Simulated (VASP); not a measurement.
Wanted: the native input for a VASP 6.6.1 run.

```yaml
Task: single point
Functional: PBE
Potentials_or_basis: VASP PAW PBE potentials, release 64 (Sb)
Cutoff: 520 eV
k_mesh: 14 × 14 × 14
Occupations: gaussian, width 0.1 eV
Spin: non-collinear spin, zero start, spin-orbit coupling
Starting_moments: "[[0.0, 0.0, 0.0]] μB"
Dipole_correction: no
k_mesh_for_the_DOS: 21 × 21 × 21
Occupations_for_the_DOS: tetrahedron
Further_INCAR_settings: ALGO = Normal; EDIFF = 1e-06
```

Sb:

```
CELL_PARAMETERS angstrom
3.11046 0.00000 0.00000
0.00000 3.11046 0.00000
0.00000 0.00000 3.11046
ATOMIC_POSITIONS crystal
Sb 0.00000 0.00000 0.00000
```

This isn't the form of Sb at room conditions, which is rhombohedral.

The input as run:

POSCAR

```
Sb
1.0
    3.1104611990      0.0000000000      0.0000000000
    0.0000000000      3.1104611990      0.0000000000
    0.0000000000      0.0000000000      3.1104611990
Sb
1
Direct
    0.0000000000      0.0000000000      0.0000000000
```

INCAR.step1

```
SYSTEM = Sb
PREC = Accurate
ENCUT = 520
EDIFF = 1E-6
ISMEAR = 0
SIGMA = 0.1
LREAL = .False.
LASPH = .True.
NELM = 150
ALGO = Normal
ISIF = 2
LWAVE = .False.
LCHARG = .True.
LNONCOLLINEAR = .True.
MAGMOM = 0 0 0
LSORBIT = .True.
GGA_COMPAT = .False.
LORBMOM = .True.
GGA = PE
NBANDS = 16
```

KPOINTS.step1

```
regular mesh
0
Gamma
  14 14 14
  0 0 0
```

INCAR.step2

```
SYSTEM = Sb
PREC = Accurate
ENCUT = 520
EDIFF = 1E-6
ISMEAR = -5
SIGMA = 0.1
LREAL = .False.
LASPH = .True.
NELM = 150
ALGO = Normal
ISIF = 2
LWAVE = .False.
LCHARG = .False.
LNONCOLLINEAR = .True.
MAGMOM = 0 0 0
LORBIT = 10
LSORBIT = .True.
GGA_COMPAT = .False.
LORBMOM = .True.
GGA = PE
NEDOS = 1001
ICHARG = 11
```

KPOINTS.step2

```
regular mesh
0
Gamma
  21 21 21
  0 0 0
```

Potentials or basis: VASP PAW PBE potentials, release 64 (Sb).

The run is started by

```bash
$ cat potpaw_PBE.64/Sb/POTCAR > POTCAR
$ cp INCAR.step1 INCAR
$ cp KPOINTS.step1 KPOINTS
$ mpirun -np 1 vasp_ncl > vasp.out
$ cp INCAR.step2 INCAR
$ cp KPOINTS.step2 KPOINTS
$ mpirun -np 1 vasp_ncl > vasp.out
```

Results of the run:

```
Net moment                                            : 0.00 μB per cell
Valence electrons inside the program's atomic spheres : Sb 2.37
```

It took 99 s on 1 thread of Intel(R) Xeon(R) Platinum 8259CL CPU @ 2.50GHz (Skylake/Cascade Lake), with other jobs on the host, peak memory 0.29 GiB.
